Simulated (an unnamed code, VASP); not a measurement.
**LiCrN2 in VASP and in the unnamed code**

Contents of INCAR:

```
SYSTEM = LiCrN2
  PREC = Accurate
  ENCUT = 520
  EDIFF = 1E-6
  ISMEAR = -1
  SIGMA = 0.1
  LREAL = .False.
  LASPH = .True.
  NELM = 150
  ALGO = Normal
  ISIF = 2
  LWAVE = .False.
  LCHARG = .False.
  MAGMOM = 0 0 0 0 0 0 -0.855 0.494 2.833 0 0 0
  LORBIT = 11
  LSORBIT = .True.
  GGA_COMPAT = .False.
  LORBMOM = .True.
  LMAXMIX = 4
  NBANDS = 39
```

Contents of KPOINTS:

```
regular mesh
0
Gamma
  7 7 7
  0 0 0
```

The input POSCAR:

```
LiCrN2
1.0
    2.8305858900      0.0000000000      0.0000000000
   -1.4152934500      2.4513594600      0.0000000000
   -1.4152934500      0.8171194900      4.6883130100
N Cr Li
2 1 1
Direct
    0.2417000000      0.7583000000      0.7251000000
    0.7583000000      0.2417000000      0.2749000000
    0.5000000000      0.5000000000      0.5000000000
    0.0000000000      0.0000000000      0.0000000000
```

Input for the unnamed code:

```yaml
crystal:
  lattice:
    - [2.83058589, 0.0, 0.0]
    - [-1.41529345, 2.45135946, 0.0]
    - [-1.41529345, 0.81711949, 4.68831301]
  atoms:
    - { symbol: "N", position: [0.2417, 0.7583, 0.7251] }
    - { symbol: "N", position: [0.7583, 0.2417, 0.2749] }
    - { symbol: Cr, position: [0.5, 0.5, 0.5], spin: 3, spin_axis: [-0.28506, 0.16458, 0.94428] }
    - { symbol: Li, position: [0.0, 0.0, 0.0] }
kpoints:
  mp_grid: { grid: [7, 7, 7], shift: [0, 0, 0] }
  band_path:
    path:
      - [0.0, 0.0, 0.0]
      - [0.0, 0.0, 0.5]
      - [0.62616457, -0.3130824, 0.1869176]
      - [0.68691764, -0.37383548, -0.18691779]
      - [0.49999996, -7.0e-08, -1.1e-07]
      - [0.0, 0.0, 0.0]
      - [0.68691764, -0.34345894, -0.34345894]
      - [0.65654111, -0.34345894, -9.0e-08]
      - [0.49999996, -0.50000007, -4.0e-08]
      - [0.0, 0.0, 0.0]
    npoints: 6
magnetization:
  noncollinear: true
  spin_orbit: true
scf:
  occupations: { method: fermi_dirac }
  lower_state_search: "off"
  max_iter: 200
hamiltonian:
  pseudopotentials: { kind: paw_fr }
  xc: lda
basis:
  ecutwfc: 420
  fft_grid_basis: typed
output:
  forces: true
  stress: true
  eigenvalues: true
  bader: true
  populations: true
  elf: true
  write_potential: true
  volumetric_format: npy
  dos:
    e_range: [-12, 8]
    de: 0.05
    projected: { site_lists: { Cr: [Cr], Li: [Li], "N": ["N"] } }
    method: { smearing: { sigma: 0.1, scheme: gaussian } }
checkpoint:
  read: saved_state
```

Alike in both runs: task single point; functional LDA; k mesh 7 × 7 × 7; non-collinear spin, spin-orbit coupling.

|  | VASP | unnamed code |
| --- | --- | --- |
| version | VASP 6.6.1 | unnamed code |
| potentials or method | VASP PAW LDA potentials, release 64 (N, Cr_pv, Li_sv), cutoff 520 eV | PAW plane waves |
| occupations | fermi-dirac, width 0.1 eV | fermi-dirac |
| valence electrons in the cell | 25 | 27 |

The unnamed code gave:

| Item | Value |
| --- | --- |
| rms of the force components (eV/Å) | 0.146 |
| net moment per atom (μB) | 0.22 |

Task: What did VASP give for the same quantities?

Result: rms of the force components (eV/Å): 0.117; net moment per atom (μB): 0.21.

LDA's correlation is that of Perdew and Zunger in VASP and of Perdew and Wang (1992) in the unnamed code. Atom by atom the forces differ by 0.028 eV/Å (rms over components). VASP's potentials hold 25 valence electrons a cell and the unnamed code's 27, so a difference there can come from the potentials and not from the codes. The unnamed code's warnings: stress scf threshold loose.

The k mesh is coarse, so the values compare programs but aren't converged. Noted on VASP's run: the cutoff is short for stress, so the pressure is rough.
